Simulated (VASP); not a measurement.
# WSe2 (w_h.pb) in VASP: single point with PBEsol+D3(BJ)

Aim: the single point of WSe2 (w_h.pb) with PBEsol+D3(BJ).

Everything below comes from runs of VASP 6.6.1. Logs are shortened: lines on timing, memory, paths and dates and some standing lists are left out, and cuts for length are marked.

**1. The cell of the first run**

The cell holds a slab with vacuum, 3 atoms: a = 3.126 Å, b = 3.126 Å, c = 25.190 Å, α = 90.00°, β = 90.00°, γ = 120.00°.

**2. Single point, PBEsol+D3(BJ)**

INCAR reads:

```
SYSTEM = WSe2
PREC     = Accurate       ! precision mode
ENCUT    = 400            ! plane-wave cutoff, eV
EDIFF    = 1E-6           ! SCF threshold, eV
ISMEAR   = 0              ! smearing method
SIGMA    = 0.04           ! smearing width, eV
LREAL    = .False.        ! projectors in reciprocal space
LASPH    = .True.         ! aspherical terms in the spheres
NELM     = 120            ! most SCF steps
ALGO     = Normal         ! electronic algorithm
ISIF     = 2              ! what is computed and relaxed
LWAVE    = .False.        ! write WAVECAR
LCHARG   = .False.        ! write CHGCAR
LDIPOL   = .True.       
IDIPOL   = 3            
DIPOL    = 0.5 0.5 0.648
GGA      = PS             ! functional
IVDW     = 12             ! dispersion correction
NBANDS   = 20             ! bands
GGA_COMPAT= .False.      
NELMDL   = -8
```

KPOINTS reads:

```
regular mesh
0
Gamma
  12 12 1
  0 0 0
```

POSCAR reads:

```
WSe2
1.0
    3.1257956454      0.0000000000      0.0000000000
   -1.5628978227      2.7070184360      0.0000000000
    0.0000000000      0.0000000000     25.1902770702
Se W
2 1
Direct
    0.6666666667      0.3333333333      0.5785196418
    0.6666666667      0.3333333333      0.7165884929
    0.0000000000      1.0000000000      0.6481739085
```

Potentials or basis: VASP PAW PBE potentials, release 64 (Se, W_sv).

Run with:

```console
$ cat potpaw_PBE.64/Se/POTCAR potpaw_PBE.64/W_sv/POTCAR > POTCAR
$ mpirun -np 1 vasp_std > vasp.out
```

OUTCAR:

```text
SYSTEM = WSe2
   PREC = Accurate
   ENCUT = 400
   EDIFF = 1E-6
   ISMEAR = 0
   LREAL = .False.
   LASPH = .True.
   NELM = 120
   ISIF = 2
   GGA = PS
   IVDW = 12
   NELMDL = -8
 IVDW          = 12

 ion  position               nearest neighbor table
   1  0.667  0.333  0.579-   3 2.52   3 2.52   3 2.52
   2  0.667  0.333  0.717-   3 2.50   3 2.50   3 2.50
   3  0.000  0.000  0.648-   2 2.50   2 2.50   2 2.50   1 2.52   1 2.52   1 2.52

  LATTYP: Found a hexagonal cell.
 ALAT       =     3.1257956454
 C/A-ratio  =     8.0588368300

  Lattice vectors:

 A1 = (   3.1257956454,   0.0000000000,   0.0000000000)
 A2 = (  -1.5628978227,   2.7070184360,   0.0000000000)
 A3 = (   0.0000000000,   0.0000000000,  25.1902770702)

Analysis of symmetry for initial positions (statically):
=====================================================================
 Subroutine PRICEL returns:
 Original cell was already a primitive cell.

 Routine SETGRP: Setting up the symmetry group for a
 hexagonal supercell.

 Subroutine GETGRP returns: Found  6 space group operations
 (whereof  6 operations were pure point group operations)
 out of a pool of 24 trial point group operations.

The static configuration has the point symmetry C_3v.

Analysis of symmetry for dynamics (positions and initial velocities):
=====================================================================
 Subroutine PRICEL returns:
 Original cell was already a primitive cell.

 Routine SETGRP: Setting up the symmetry group for a
 hexagonal supercell.

 Subroutine GETGRP returns: Found  6 space group operations
 (whereof  6 operations were pure point group operations)
 out of a pool of 24 trial point group operations.

The dynamic configuration has the point symmetry C_3v.

 Subroutine INISYM returns: Found  6 space group operations
 (whereof  6 operations are pure point group operations),
 and found     1 'primitive' translations

----------------------------------------------------------------------------------------

                                     Primitive cell

  volume of cell :     213.1497

  direct lattice vectors                    reciprocal lattice vectors
     3.125795645  0.000000000  0.000000000     0.319918547  0.184705059  0.000000000
    -1.562897823  2.707018436  0.000000000     0.000000000  0.369410118  0.000000000
     0.000000000  0.000000000 25.190277070     0.000000000  0.000000000  0.039697856

  length of vectors
     3.125795645  3.125795645 25.190277070     0.369410118  0.369410118  0.039697856

  position of ions in fractional coordinates (direct lattice)
     0.666666667  0.333333333  0.578519642
     0.666666667  0.333333333  0.716588493
     0.000000000  0.000000000  0.648173908

  ion indices of the primitive-cell ions
   primitive index   ion index
                 1           1
                 2           2
                 3           3

----------------------------------------------------------------------------------------

 KPOINTS: regular mesh

Automatic generation of k-mesh.
 Grid dimensions read from file:
 generate k-points for:   12   12    1

 Generating k-lattice:

  Cartesian coordinates                     Fractional coordinates (reciprocal lattice)
     0.026659879  0.015392088  0.000000000     0.083333333 -0.000000000  0.000000000
     0.000000000  0.030784177  0.000000000     0.000000000  0.083333333  0.000000000
     0.000000000  0.000000000  0.039697856     0.000000000  0.000000000  1.000000000

  Length of vectors
     0.030784177  0.030784177  0.039697856

  Shift w.r.t. Gamma in fractional coordinates (k-lattice)
     0.000000000  0.000000000  0.000000000

 Subroutine IBZKPT returns following result:
 ===========================================

 Found     19 irreducible k-points:

 Following reciprocal coordinates:
            Coordinates               Weight
  0.000000  0.000000  0.000000      1.000000
  0.083333  0.000000  0.000000      6.000000
  0.166667  0.000000  0.000000      6.000000
  0.250000  0.000000  0.000000      6.000000
  0.333333  0.000000  0.000000      6.000000
  0.416667  0.000000  0.000000      6.000000
[... 11 lines left out ...]
  0.333333  0.250000  0.000000     12.000000
  0.333333  0.333333  0.000000      2.000000
   k-points           NKPTS =     19   k-points in BZ     NKDIM =     19   number of bands    NBANDS=     20
   number of dos      NEDOS =    301   number of ions     NIONS =      3
   total plane-waves  NPLWV =  67200
   dimension x,y,z NGX =    20 NGY =   20 NGZ =  168
   dimension x,y,z NGXF=    40 NGYF=   40 NGZF=  336
   ions per type =               2   1
   NGX,Y,Z   is equivalent  to a cutoff of  10.64, 10.64, 11.09 a.u.
   NGXF,Y,Z  is equivalent  to a cutoff of  21.27, 21.27, 22.17 a.u.
 SYSTEM =  WSe2
   PREC   = accura    normal or accurate (medium, high low for compatibility)
   ISTART =      0    job   : 0-new  1-cont  2-samecut
   ICHARG =      2    charge: 1-file 2-atom 10-const
   ISPIN  =      1    spin polarized calculation?
   LNONCOLLINEAR =      F non collinear calculations
   LSORBIT =      F    spin-orbit coupling
   LASPH  =      T    aspherical Exc in radial PAW
   ENCUT  =  400.0 eV  29.40 Ry    5.42 a.u.   5.10  5.10 41.08*2*pi/ulx,y,z
   NELM   =    120;   NELMIN=  2; NELMDL= -8     # of ELM steps
   EDIFF  = 0.1E-05   stopping-criterion for ELM
   LREAL  =      F    real-space projection
   EDIFFG = 0.1E-04   stopping-criterion for IOM
   NSW    =      0    number of steps for IOM
   IBRION =     -1    ionic relax: 0-MD 1-quasi-New 2-CG
   NFREE  =      0    steps in history (QN), initial steepest desc. (CG)
   ISIF   =      2    stress and relaxation
   ISYM   =      2    0-nonsym 1-usesym 2-fastsym
   POTIM  = 0.5000    time-step for ionic-motion
   TEBEG  =    0.0;   TEEND  =   0.0 temperature during run
   PSTRESS=    0.0 pullay stress
   NELECT =      26.0000    total number of electrons
   NUPDOWN=      -1.0000    fix difference up-down
   EMIN   =  10.00;   EMAX   =-10.00  energy-range for DOS
   EFERMI =   0.00;   METHOD = LEGACY
   ISMEAR =     0;   SIGMA  =   0.04  broadening in eV -4-tet -1-fermi 0-gaus
   EFERMI_NEDOS =   21; number of points for ismear=-14 and -15
   IALGO  =     38    algorithm
   IMIX   =      4    mixing-type and parameters
     AMIX     =   0.40;   BMIX     =  1.00
     AMIX_MAG =   1.60;   BMIX_MAG =  1.00
  volume/ion in A,a.u.               =      71.05       479.47
  Fermi-wavevector in a.u.,A,eV,Ry     =   0.811903  1.534275  8.968786  0.659187
  Thomas-Fermi vector in A             =   1.921348
   LORBIT       =      0    0 simple, 1 ext, 2 COOP (PROOUT), +10 PAW based schemes
   GGA     = PS    functional components
   LHFCALC =     F    Hartree Fock is set to
   AEXX    =    0.0000 exact exchange contribution
   IVDW    =    12    specifies the selected vdW correction
   LEPSILON=     F    determine dielectric tensor
   LRPA    =     F    only Hartree local field effects (RPA)
 non-spin polarized calculation
 Gauss-broadening in eV      SIGMA  =   0.04
  energy-cutoff  :      400.00
  volume of cell :      213.15
 maximum number of plane-waves:      3897
   NGX = 11   NGY = 11   NGZ = 83

 dipolmoment           0.000000      0.000000     -0.000409 electrons x Angstroem

 number of electron      26.0000001 magnetization

 dipolmoment           0.000000      0.000000      0.001200 electrons x Angstroem

 Free energy of the ion-electron system (eV)
  ---------------------------------------------------
  ext. energy  EPLUGINS =         0.00000000
  ---------------------------------------------------
  free energy    TOTEN  =       -23.03309666 eV

  energy without entropy =      -23.03309666  energy(sigma->0) =      -23.03309666

 E-fermi :  -1.7005     XC(G=0):  -3.3853

 val. band max:       -1.9075406437   @ k =   0.3333   0.3333   0.0000
 cond. band min:      -0.5151201700   @ k =   0.1667   0.1667   0.0000
 fundamental gap:      1.3924204737
 Fermi energy:        -1.7004897589

 k-point     1 :       0.0000    0.0000    0.0000
  band No.  band energies     occupation
      1     -75.6625      2.00000
      2     -40.0387      2.00000
      3     -39.7111      2.00000
      4     -39.7111      2.00000
      5     -17.2241      2.00000
      6     -16.0141      2.00000
[... 12 lines left out ...]
     19       2.7398      0.00000
     20       3.2236      0.00000

 k-point     2 :       0.0833    0.0000    0.0000
  band No.  band energies     occupation
      1     -75.6611      2.00000
      2     -40.0336      2.00000
      3     -39.7384      2.00000
      4     -39.7174      2.00000
      5     -17.0966      2.00000
      6     -15.9413      2.00000
[... 12 lines left out ...]
     19       2.9016      0.00000
     20       3.3925      0.00000

 k-point     3 :       0.1667    0.0000    0.0000
  band No.  band energies     occupation
      1     -75.6571      2.00000
      2     -40.0194      2.00000
      3     -39.8122      2.00000
      4     -39.7346      2.00000
      5     -16.7283      2.00000
      6     -15.7308      2.00000
[... 12 lines left out ...]
     19       3.3503      0.00000
     20       3.8216      0.00000

 k-point     4 :       0.2500    0.0000    0.0000
  band No.  band energies     occupation
      1     -75.6517      2.00000
      2     -40.0001      2.00000
      3     -39.9116      2.00000
      4     -39.7579      2.00000
      5     -16.1641      2.00000
      6     -15.4104      2.00000
[... 12 lines left out ...]
     19       4.0356      0.00000
     20       4.4873      0.00000

 k-point     5 :       0.3333    0.0000    0.0000
  band No.  band energies     occupation
      1     -75.6462      2.00000
      2     -40.0094      2.00000
      3     -39.9806      2.00000
      4     -39.7812      2.00000
      5     -15.4925      2.00000
      6     -15.0378      2.00000
[... 12 lines left out ...]
     19       4.7796      0.00000
     20       5.0330      0.00000

 k-point     6 :       0.4167    0.0000    0.0000
  band No.  band energies     occupation
      1     -75.6423      2.00000
      2     -40.0799      2.00000
      3     -39.9664      2.00000
      4     -39.7981      2.00000
      5     -14.8866      2.00000
      6     -14.7140      2.00000
[... 12 lines left out ...]
     19       5.0588      0.00000
     20       5.1039      0.00000

 k-point     7 :       0.5000    0.0000    0.0000
  band No.  band energies     occupation
      1     -75.6408      2.00000
      2     -40.1056      2.00000
      3     -39.9611      2.00000
      4     -39.8043      2.00000
      5     -14.6397      2.00000
      6     -14.5650      2.00000
[... 12 lines left out ...]
     19       5.1855      0.00000
     20       5.2606      0.00000
[... 162 lines left out ...]
 k-point    15 :       0.3333    0.1667    0.0000
  band No.  band energies     occupation
      1     -75.6408      2.00000
      2     -40.0562      2.00000
      3     -39.9612      2.00000
      4     -39.8558      2.00000
      5     -14.6823      2.00000
      6     -14.5762      2.00000
[... 12 lines left out ...]
     19       5.8312      0.00000
     20       6.0561      0.00000

 k-point    16 :       0.4167    0.1667    0.0000
  band No.  band energies     occupation
      1     -75.6395      2.00000
      2     -40.0732      2.00000
      3     -39.9566      2.00000
      4     -39.8666      2.00000
      5     -14.4913      2.00000
      6     -14.4107      2.00000
[... 12 lines left out ...]
     19       6.2861      0.00000
     20       6.5031      0.00000

 k-point    17 :       0.2500    0.2500    0.0000
  band No.  band energies     occupation
      1     -75.6408      2.00000
      2     -40.0327      2.00000
      3     -39.9612      2.00000
      4     -39.8801      2.00000
      5     -14.6979      2.00000
      6     -14.5778      2.00000
[... 12 lines left out ...]
     19       5.7634      0.00000
     20       6.1224      0.00000

 k-point    18 :       0.3333    0.2500    0.0000
  band No.  band energies     occupation
      1     -75.6388      2.00000
      2     -40.0369      2.00000
      3     -39.9541      2.00000
      4     -39.9202      2.00000
      5     -14.4108      2.00000
      6     -14.3124      2.00000
[... 12 lines left out ...]
     19       5.6031      0.00000
     20       6.6263      0.00000

 k-point    19 :       0.3333    0.3333    0.0000
  band No.  band energies     occupation
      1     -75.6381      2.00000
      2     -40.0029      2.00000
      3     -39.9708      2.00000
      4     -39.9515      2.00000
      5     -14.3283      2.00000
      6     -14.1878      2.00000
[... 12 lines left out ...]
     19       5.1527      0.00000
     20       6.8000      0.00000

------------------------ aborting loop because EDIFF is reached ----------------------------------------

 vacuum level on the upper side and lower side of the slab       (xc-potential included)         0.004        -0.021

 Edisp (eV)   -0.93536

 E8    (eV) :    -0.6523

  FORCE on cell =-STRESS in cart. coord.  units (eV):
  Direction    XX          YY          ZZ          XY          YZ          ZX
  --------------------------------------------------------------------------------------
  -------------------------------------------------------------------------------------
  Total       3.32259     3.32259    -0.56349     0.00000    -0.00000     0.00000
  in kB      24.97480    24.97480    -4.23554     0.00000    -0.00000     0.00000
  external pressure =       15.24 kB  Pullay stress =        0.00 kB

 VOLUME and BASIS-vectors are now :
 -----------------------------------------------------------------------------
  energy-cutoff  :      400.00
  volume of cell :      213.15
      direct lattice vectors                 reciprocal lattice vectors
     3.125795645  0.000000000  0.000000000     0.319918547  0.184705059  0.000000000
    -1.562897823  2.707018436  0.000000000     0.000000000  0.369410118  0.000000000
     0.000000000  0.000000000 25.190277070     0.000000000  0.000000000  0.039697856

 POSITION                                       TOTAL-FORCE (eV/Angst)
 -----------------------------------------------------------------------------------
      1.56290      0.90234     14.57307         0.000000     -0.000000      0.394192
      1.56290      0.90234     18.05106        -0.000000      0.000000      0.092471
      0.00000      0.00000     16.32768         0.000000     -0.000000     -0.486663
 -----------------------------------------------------------------------------------
    total drift:                               -0.000001      0.000000     -0.000531

  FREE ENERGIE OF THE ION-ELECTRON SYSTEM (eV)
  ---------------------------------------------------
  free  energy   TOTEN  =       -23.9684566841 eV

  energy  without entropy=      -23.9684566841  energy(sigma->0) =      -23.96845668

 vacuum level on the upper side and lower side of the slab         3.086         3.060
```

Run time: 1.9 min. Hardware: 1 thread of AMD EPYC 7R13, shared host; peak memory 0.23 GiB.

Results:

```
Free energy                : -23.9685 eV
Largest force              : 0.487 eV/Å
Band gap on the k mesh     : 1.39 eV, indirect (least direct gap 2.05 eV)
Dispersion energy per atom : -0.312 eV
```

Forces on the atoms (eV/Å):
```
Se   0.000  0.000  0.394
Se   0.000  0.000  0.092
W    0.000  0.000 -0.487
```

Caveat: the PAW data sets were made with another functional, which shifts forces and pressure a little; spin-orbit coupling is left out, which moves the levels of the heavy elements.
